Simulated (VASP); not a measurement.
A run of VASP 6.6.1 is set up as follows.

The input INCAR:

```
SYSTEM = CdSi26C27
  PREC = Accurate
  ENCUT = 520
  EDIFF = 1E-8
  ISMEAR = -1
  SIGMA = 0.01
  LREAL = Auto
  LASPH = .TRUE.
  NELM = 100
  ALGO = Normal
  ISIF = 2
  LWAVE = .FALSE.
  LCHARG = .FALSE.
  GGA = PE
  LEFG = .TRUE.
  NELECT = 226.0
  NBANDS = 145
```

File KPOINTS:

```
regular mesh
0
G
  3 3 3
  0 0 0
```

POSCAR

```
CdSi26C27
1.0
    0.0000000000      6.5370000000      6.5370000000
    6.5370000000      0.0000000000      6.5370000000
    6.5370000000      6.5370000000      0.0000000000
Cd Si C
1 26 27
Direct
    0.0000000000      0.0000000000      0.0000000000
    0.0000000000      0.0000000000      0.3333333333
    0.0000000000      0.0000000000      0.6666666667
    0.0000000000      0.3333333333      0.0000000000
    0.0000000000      0.3333333333      0.3333333333
    0.0000000000      0.3333333333      0.6666666667
    0.0000000000      0.6666666667      0.0000000000
    0.0000000000      0.6666666667      0.3333333333
    0.0000000000      0.6666666667      0.6666666667
    0.3333333333      0.0000000000      0.0000000000
    0.3333333333      0.0000000000      0.3333333333
    0.3333333333      0.0000000000      0.6666666667
    0.3333333333      0.3333333333      0.0000000000
    0.3333333333      0.3333333333      0.3333333333
    0.3333333333      0.3333333333      0.6666666667
    0.3333333333      0.6666666667      0.0000000000
    0.3333333333      0.6666666667      0.3333333333
    0.3333333333      0.6666666667      0.6666666667
    0.6666666667      0.0000000000      0.0000000000
    0.6666666667      0.0000000000      0.3333333333
    0.6666666667      0.0000000000      0.6666666667
    0.6666666667      0.3333333333      0.0000000000
    0.6666666667      0.3333333333      0.3333333333
    0.6666666667      0.3333333333      0.6666666667
    0.6666666667      0.6666666667      0.0000000000
    0.6666666667      0.6666666667      0.3333333333
    0.6666666667      0.6666666667      0.6666666667
    0.0833333333      0.0833333333      0.0833333333
    0.0833333333      0.0833333333      0.4166666667
    0.0833333333      0.0833333333      0.7500000000
    0.0833333333      0.4166666667      0.0833333333
    0.0833333333      0.4166666667      0.4166666667
    0.0833333333      0.4166666667      0.7500000000
    0.0833333333      0.7500000000      0.0833333333
    0.0833333333      0.7500000000      0.4166666667
    0.0833333333      0.7500000000      0.7500000000
    0.4166666667      0.0833333333      0.0833333333
    0.4166666667      0.0833333333      0.4166666667
    0.4166666667      0.0833333333      0.7500000000
    0.4166666667      0.4166666667      0.0833333333
    0.4166666667      0.4166666667      0.4166666667
    0.4166666667      0.4166666667      0.7500000000
    0.4166666667      0.7500000000      0.0833333333
    0.4166666667      0.7500000000      0.4166666667
    0.4166666667      0.7500000000      0.7500000000
    0.7500000000      0.0833333333      0.0833333333
    0.7500000000      0.0833333333      0.4166666667
    0.7500000000      0.0833333333      0.7500000000
    0.7500000000      0.4166666667      0.0833333333
    0.7500000000      0.4166666667      0.4166666667
    0.7500000000      0.4166666667      0.7500000000
    0.7500000000      0.7500000000      0.0833333333
    0.7500000000      0.7500000000      0.4166666667
    0.7500000000      0.7500000000      0.7500000000
```

Potentials or basis: VASP PAW PBE potentials, release 64 (Cd, Si, C).

Launch:

```bash
$ cat potpaw_PBE.64/Cd/POTCAR potpaw_PBE.64/Si/POTCAR potpaw_PBE.64/C/POTCAR > POTCAR
$ mpirun -np 1 vasp_std > vasp.out
```

Task: Estimate the largest force.

Result: 8.073 eV/Å.

Forces in eV/Å, atoms in the order of the input:
```
Cd   0.000  0.000  0.000
Si  -0.704 -0.704  1.175
Si   0.704  0.704  1.175
Si  -0.704  1.175 -0.704
Si  -0.223  0.223  0.223
Si  -1.175  0.704 -0.704
Si   0.704  1.175  0.704
Si  -1.175 -0.704  0.704
Si  -0.137  0.137  0.137
Si   1.175 -0.704 -0.704
Si   0.223 -0.223  0.223
Si   0.704 -1.175 -0.704
Si   0.223  0.223 -0.223
Si  -0.223 -0.223 -0.223
Si   0.000  0.000 -0.299
Si   0.704 -0.704 -1.175
Si   0.000 -0.299  0.000
Si   0.299  0.000  0.000
Si   1.175  0.704  0.704
Si  -0.704 -1.175  0.704
Si   0.137 -0.137  0.137
Si  -0.704  0.704 -1.175
Si  -0.299  0.000  0.000
Si   0.000  0.299  0.000
Si   0.137  0.137 -0.137
Si   0.000  0.000  0.299
Si  -0.137 -0.137 -0.137
C    4.661  4.661  4.661
C    0.000  0.000 -0.312
C   -4.661 -4.661  4.661
C    0.000 -0.312  0.000
C    0.312  0.000  0.000
C    0.177 -0.177  0.275
C   -4.661  4.661 -4.661
C    0.177  0.275 -0.177
C   -0.275 -0.177 -0.177
C   -0.312  0.000  0.000
C    0.000  0.312  0.000
C   -0.177  0.177  0.275
C    0.000  0.000  0.312
C    0.068  0.068  0.068
C   -0.068 -0.068  0.068
C   -0.177  0.275  0.177
C   -0.068  0.068 -0.068
C   -0.275  0.177  0.177
C    4.661 -4.661 -4.661
C    0.275  0.177 -0.177
C   -0.177 -0.275 -0.177
C    0.275 -0.177  0.177
C    0.068 -0.068 -0.068
C    0.177 -0.275  0.177
C   -0.177 -0.177 -0.275
C    0.177  0.177 -0.275
C    0.000  0.000  0.000
```

Caveat: the cell carries a net charge on a neutralising background, which shifts energy and pressure; without QUAD_EFG the Cq values of the log hold for a quadrupole moment of 1 mb, not for the nuclei.

Cost: the VASP run behind this (54 atoms in its input) took 24 min (wall time) on one MPI rank of Intel Xeon 8481C. The host was shared with other jobs, which can slow a run.
